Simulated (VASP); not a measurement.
## TiO2: single point with LDA

TiO2:

```
CELL_PARAMETERS angstrom
7.19245 0.00000 0.00000
6.56901 2.92905 0.00000
6.56901 1.39818 2.57380
ATOMIC_POSITIONS crystal
Ti 0.00000 0.00000 0.00000
O 0.62047 0.62047 0.62047
O 0.37953 0.37953 0.37953
```

```yaml
Program: VASP 6.6.1
Task: single point
Functional: LDA
Potentials_or_basis: VASP PAW LDA potentials, release 64 (Ti_sv, O)
Cutoff: 600 eV
k_mesh: 6 × 6 × 6
Occupations: gaussian, width 0.01 eV
Spin: no spin polarisation
```

```
Pressure               : -7.0 GPa
Largest force          : 0.756 eV/Å
Band gap on the k mesh : 2.60 eV (least direct gap 2.77 eV)
```

Forces in eV/Å, atoms in the order of the input:
```
Ti   0.000  0.000  0.000
O    0.734  0.156  0.093
O   -0.734 -0.156 -0.093
```

Stress tensor (GPa, compression positive):
```
-4.82  0.73  0.44
 0.73 -8.11  0.09
 0.44  0.09 -8.21
```

Levels at points of the mesh, in eV from the valence-band top:
```tsv
k point	band 10	band 11	band 12	band 13	band 14	band 15
(0.00, 0.00, 0.00)	-0.63	-0.17	-0.17	2.60	2.60	4.32
(0.50, 0.00, 0.00)	-1.68	-1.20	-0.64	2.85	3.64	3.72
(0.50, 0.50, 0.00)	-1.68	-1.20	-0.63	2.86	3.64	3.72
(0.50, 0.50, 0.50)	-0.69	-0.17	-0.17	2.60	2.60	4.33
```

Wall time 5.6 min on 1 thread of Intel(R) Xeon(R) Processor (Emerald Rapids), on a shared host, peak memory 0.38 GiB.

Caveat: the cell stands under tension. A k mesh can miss the band edges.
